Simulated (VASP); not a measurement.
# Ho2O (I4/mmm) in VASP: single point with PBE

Aim: the single point of Ho2O with PBE.

All numbers are computed with VASP 6.6.1; they aren't measurements. Logs are shortened: lines on timing, memory, paths and dates and some standing lists are left out, and cuts for length are marked.

## 1. The cell of the first run

It takes space group I4/mmm (No. 139, tetragonal). Conventional cell: a = 3.694 Å, b = 3.694 Å, c = 13.276 Å, α = 90.00°, β = 90.00°, γ = 90.00°. Within 2.6 Å of Ho (site symmetry 4mm) lie 1 O at 1.99 Å. O (site symmetry 4/mmm) has 2 Ho at 1.99 Å within 2.6 Å.

The cell was built from a structure type or drawn by symmetry, and may not be a known phase.

## 2. Single point, PBE

File INCAR:

```
ALGO = Normal
EDIFF = 1E-6
ENCUT = 600
GGA = PE
GGA_COMPAT = False
ISIF = 2
ISMEAR = 0
LASPH = True
LCHARG = False
LMAXMIX = 6
LREAL = False
LWAVE = False
NBANDS = 19
NELM = 200
PREC = Accurate
SIGMA = 0.2
```

File KPOINTS:

```
k-points
0
Gamma
  7 7 7
```

File POSCAR:

```
Ho2O
1.0
   -1.8469473950      1.8469473950      6.6377950236
    1.8469473950     -1.8469473950      6.6377950236
    1.8469473950      1.8469473950     -6.6377950236
Ho O
2 1
Direct
    0.8502117661      0.8502117661      0.0000000000
    0.1497882339      0.1497882339      0.0000000000
    0.0000000000      0.0000000000      0.0000000000
```

Potentials or basis: VASP PAW PBE potentials, release 64 (Ho_3, O), 4f in core.

Command:

```console
$ cat potpaw_PBE.64/Ho_3/POTCAR potpaw_PBE.64/O/POTCAR > POTCAR
$ mpirun -np 1 vasp_std > vasp.out
```

OUTCAR:

```text
EDIFF = 1E-6
   ENCUT = 600
   GGA = PE
   ISIF = 2
   ISMEAR = 0
   LASPH = True
   LREAL = False
   NELM = 200
   PREC = Accurate

 ion  position               nearest neighbor table
   1  0.850  0.850  0.000-   3 1.99   2 3.73   2 3.73   2 3.73   2 3.73
   2  0.150  0.150  0.000-   3 1.99   1 3.73   1 3.73   1 3.73   1 3.73
   3  0.000  0.000  0.000-   1 1.99   2 1.99

  LATTYP: Found a body centered tetragonal cell.
 ALAT       =     3.6938947900
 C/A-ratio  =     3.5939274944

  Lattice vectors:

 A1 = (  -1.8469473950,   1.8469473950,   6.6377950236)
 A2 = (   1.8469473950,  -1.8469473950,   6.6377950236)
 A3 = (   1.8469473950,   1.8469473950,  -6.6377950236)

Analysis of symmetry for initial positions (statically):
=====================================================================
 Subroutine PRICEL returns:
 Original cell was already a primitive cell.

 Routine SETGRP: Setting up the symmetry group for a
 body centered tetragonal supercell.

 Subroutine GETGRP returns: Found 16 space group operations
 (whereof 16 operations were pure point group operations)
 out of a pool of 16 trial point group operations.

The static configuration has the point symmetry D_4h.

Analysis of symmetry for dynamics (positions and initial velocities):
=====================================================================
 Subroutine PRICEL returns:
 Original cell was already a primitive cell.

 Routine SETGRP: Setting up the symmetry group for a
 body centered tetragonal supercell.

 Subroutine GETGRP returns: Found 16 space group operations
 (whereof 16 operations were pure point group operations)
 out of a pool of 16 trial point group operations.

The dynamic configuration has the point symmetry D_4h.

 Subroutine INISYM returns: Found 16 space group operations
 (whereof 16 operations are pure point group operations),
 and found     1 'primitive' translations

----------------------------------------------------------------------------------------

                                     Primitive cell

  volume of cell :      90.5718

  direct lattice vectors                    reciprocal lattice vectors
    -1.846947395  1.846947395  6.637795024     0.000000000  0.270716969  0.075326219
     1.846947395 -1.846947395  6.637795024     0.270716969  0.000000000  0.075326219
     1.846947395  1.846947395 -6.637795024     0.270716969  0.270716969  0.000000000

  length of vectors
     7.133214713  7.133214713  7.133214713     0.281001275  0.281001275  0.382851609

  position of ions in fractional coordinates (direct lattice)
     0.850211766  0.850211766  0.000000000
     0.149788234  0.149788234  0.000000000
     0.000000000  0.000000000  0.000000000

  ion indices of the primitive-cell ions
   primitive index   ion index
                 1           1
                 2           2
                 3           3

----------------------------------------------------------------------------------------

 KPOINTS: k-points

Automatic generation of k-mesh.
 Grid dimensions read from file:
 generate k-points for:    7    7    7

 Generating k-lattice:

  Cartesian coordinates                     Fractional coordinates (reciprocal lattice)
     0.000000000  0.038673853  0.010760888     0.142857143 -0.000000000  0.000000000
     0.038673853  0.000000000  0.010760888    -0.000000000  0.142857143  0.000000000
     0.038673853  0.038673853  0.000000000     0.000000000  0.000000000  0.142857143

  Length of vectors
     0.040143039  0.040143039  0.054693087

  Shift w.r.t. Gamma in fractional coordinates (k-lattice)
     0.000000000  0.000000000  0.000000000

 Subroutine IBZKPT returns following result:
 ===========================================

 Found     40 irreducible k-points:

 Following reciprocal coordinates:
            Coordinates               Weight
  0.000000  0.000000  0.000000      1.000000
  0.142857  0.000000  0.000000      8.000000
  0.285714 -0.000000  0.000000      8.000000
  0.428571 -0.000000  0.000000      8.000000
  0.142857  0.142857  0.000000      8.000000
  0.285714  0.142857  0.000000     16.000000
[... 16 lines left out ...]
 -0.142857  0.285714  0.142857      8.000000
 -0.428571  0.428571  0.142857      8.000000
 [... further k-points ...]
   k-points           NKPTS =     40   k-points in BZ     NKDIM =     40   number of bands    NBANDS=     19
   number of dos      NEDOS =    301   number of ions     NIONS =      3
   total plane-waves  NPLWV = 216000
   dimension x,y,z NGX =    60 NGY =   60 NGZ =   60
   dimension x,y,z NGXF=   120 NGYF=  120 NGZF=  120
   ions per type =               2   1
   NGX,Y,Z   is equivalent  to a cutoff of  13.98, 13.98, 13.98 a.u.
   NGXF,Y,Z  is equivalent  to a cutoff of  27.97, 27.97, 27.97 a.u.
 SYSTEM =  unknown system
   PREC   = accura    normal or accurate (medium, high low for compatibility)
   ISTART =      0    job   : 0-new  1-cont  2-samecut
   ICHARG =      2    charge: 1-file 2-atom 10-const
   ISPIN  =      1    spin polarized calculation?
   LNONCOLLINEAR =      F non collinear calculations
   LSORBIT =      F    spin-orbit coupling
   LASPH  =      T    aspherical Exc in radial PAW
   ENCUT  =  600.0 eV  44.10 Ry    6.64 a.u.  14.25 14.25 14.25*2*pi/ulx,y,z
   NELM   =    200;   NELMIN=  2; NELMDL= -5     # of ELM steps
   EDIFF  = 0.1E-05   stopping-criterion for ELM
   LREAL  =      F    real-space projection
   EDIFFG = 0.1E-04   stopping-criterion for IOM
   NSW    =      0    number of steps for IOM
   IBRION =     -1    ionic relax: 0-MD 1-quasi-New 2-CG
   NFREE  =      0    steps in history (QN), initial steepest desc. (CG)
   ISIF   =      2    stress and relaxation
   ISYM   =      2    0-nonsym 1-usesym 2-fastsym
   POTIM  = 0.5000    time-step for ionic-motion
   TEBEG  =    0.0;   TEEND  =   0.0 temperature during run
   PSTRESS=    0.0 pullay stress
   NELECT =      24.0000    total number of electrons
   NUPDOWN=      -1.0000    fix difference up-down
   EMIN   =  10.00;   EMAX   =-10.00  energy-range for DOS
   EFERMI =   0.00;   METHOD = LEGACY
   ISMEAR =     0;   SIGMA  =   0.20  broadening in eV -4-tet -1-fermi 0-gaus
   EFERMI_NEDOS =   21; number of points for ismear=-14 and -15
   IALGO  =     38    algorithm
   IMIX   =      4    mixing-type and parameters
     AMIX     =   0.40;   BMIX     =  1.00
     AMIX_MAG =   1.60;   BMIX_MAG =  1.00
  volume/ion in A,a.u.               =      30.19       203.74
  Fermi-wavevector in a.u.,A,eV,Ry     =   1.051512  1.987070 15.043659  1.105678
  Thomas-Fermi vector in A             =   2.186558
   LORBIT       =      0    0 simple, 1 ext, 2 COOP (PROOUT), +10 PAW based schemes
   GGA     = PE    functional components
   LHFCALC =     F    Hartree Fock is set to
   AEXX    =    0.0000 exact exchange contribution
   IVDW    =     0    specifies the selected vdW correction
   LEPSILON=     F    determine dielectric tensor
   LRPA    =     F    only Hartree local field effects (RPA)
 non-spin polarized calculation
 Gauss-broadening in eV      SIGMA  =   0.20
  energy-cutoff  :      600.00
  volume of cell :       90.57
 maximum number of plane-waves:      3070
 NGX is ok and might be reduce to    60
   NGX = 29   NGY = 29   NGZ = 29

 number of electron      24.0000001 magnetization

 Free energy of the ion-electron system (eV)
  ---------------------------------------------------
  ext. energy  EPLUGINS =         0.00000000
  ---------------------------------------------------
  free energy    TOTEN  =       -18.13386579 eV

  energy without entropy =      -18.09246316  energy(sigma->0) =      -18.11316447

 E-fermi :   1.5779     XC(G=0):  -8.6167

 val. band max:        1.5723538425   @ k =  -0.4286  -0.4286   0.1429
 cond. band min:       1.5901531828   @ k =  -0.1429  -0.2857   0.1429
 fundamental gap:      0.0177993403
 Fermi energy:         1.5778566126

 k-point     1 :       0.0000    0.0000    0.0000
  band No.  band energies     occupation
      1     -23.1318      2.00000
      2     -22.4668      2.00000
      3     -22.4668      2.00000
      4     -22.4580      2.00000
      5     -22.4117      2.00000
      6     -22.4117      2.00000
[... 11 lines left out ...]
     18       5.7796      0.00000
     19       6.5261      0.00000

 k-point     2 :       0.1429    0.0000    0.0000
  band No.  band energies     occupation
      1     -23.1162      2.00000
      2     -22.5217      2.00000
      3     -22.4608      2.00000
      4     -22.4570      2.00000
      5     -22.4483      2.00000
      6     -22.4110      2.00000
[... 11 lines left out ...]
     18       5.3693      0.00000
     19       6.1946      0.00000

 k-point     3 :       0.2857   -0.0000    0.0000
  band No.  band energies     occupation
      1     -23.0798      2.00000
      2     -22.6119      2.00000
      3     -22.5491      2.00000
      4     -22.4678      2.00000
      5     -22.4460      2.00000
      6     -22.4107      2.00000
[... 11 lines left out ...]
     18       4.6822      0.00000
     19       5.8979      0.00000

 k-point     4 :       0.4286   -0.0000    0.0000
  band No.  band energies     occupation
      1     -23.0496      2.00000
      2     -22.6788      2.00000
      3     -22.6224      2.00000
      4     -22.4877      2.00000
      5     -22.4301      2.00000
      6     -22.4145      2.00000
[... 407 lines left out ...]
     18       5.2993      0.00000
     19       6.0474      0.00000

 k-point    23 :      -0.1429    0.2857    0.1429
  band No.  band energies     occupation
      1     -23.0598      2.00000
      2     -22.6725      2.00000
      3     -22.6272      2.00000
      4     -22.4769      2.00000
      5     -22.4259      2.00000
      6     -22.4187      2.00000
[... 11 lines left out ...]
     18       4.7932      0.00000
     19       6.0096      0.00000

 k-point    24 :      -0.4286    0.4286    0.1429
  band No.  band energies     occupation
      1     -23.0149      2.00000
      2     -22.6509      2.00000
      3     -22.6483      2.00000
      4     -22.5403      2.00000
      5     -22.5221      2.00000
      6     -22.5054      2.00000
[... 11 lines left out ...]
     18       5.6116      0.00000
     19       6.3725      0.00000

 [... further k-points ...]

------------------------ aborting loop because EDIFF is reached ----------------------------------------

  FORCE on cell =-STRESS in cart. coord.  units (eV):
  Direction    XX          YY          ZZ          XY          YZ          ZX
  --------------------------------------------------------------------------------------
  -------------------------------------------------------------------------------------
  Total        0.0743335      0.0743335      1.5011871      0.0000000      0.0000000      0.0000000
  in kB        1.3149282      1.3149282     26.5553800      0.0000000      0.0000000      0.0000000
  external PRESSURE =       9.7284121 kB  Pullay stress =       0.0000000 kB

 VOLUME and BASIS-vectors are now :
 -----------------------------------------------------------------------------
  energy-cutoff  :      600.00
  volume of cell :       90.57
      direct lattice vectors                 reciprocal lattice vectors
    -1.846947395  1.846947395  6.637795024     0.000000000  0.270716969  0.075326219
     1.846947395 -1.846947395  6.637795024     0.270716969  0.000000000  0.075326219
     1.846947395  1.846947395 -6.637795024     0.270716969  0.270716969  0.000000000

 POSITION                                       TOTAL-FORCE (eV/Angst)
 -----------------------------------------------------------------------------------
      0.00000      0.00000     11.28706         0.000000      0.000000     -0.326855
      0.00000      0.00000      1.98853        -0.000000     -0.000000      0.326855
      0.00000      0.00000      0.00000        -0.000000     -0.000000      0.000000
 -----------------------------------------------------------------------------------
    total drift:                               -0.000000     -0.000000      0.000000

  FREE ENERGIE OF THE ION-ELECTRON SYSTEM (eV)
  ---------------------------------------------------
  free  energy   TOTEN  =       -18.1338657853 eV

  energy  without entropy=      -18.0924631558  energy(sigma->0) =      -18.11316447
```

It took 4.9 min on 1 thread of Intel Xeon Platinum 8488C (Sapphire Rapids), shared host; peak memory 0.52 GiB.

Results:

```yaml
Free_energy: -18.1339 eV
Pressure: 1.0 GPa
Largest_force: 0.327 eV/Å
Band_gap_on_the_k_mesh: zero (bands 12 and 13 overlap by 0.51 eV)
```

Forces on the atoms (eV/Å):
```
Ho   0.000  0.000 -0.327
Ho   0.000  0.000  0.327
O    0.000  0.000  0.000
```

Caveat: spin-orbit coupling is left out, which moves the levels of the heavy elements; the 4f electrons are frozen in the core, so they carry no moment and show no levels; the run has no spin polarisation. Spin polarisation is off, so any magnetic state and its effect on volume and gap are missing.
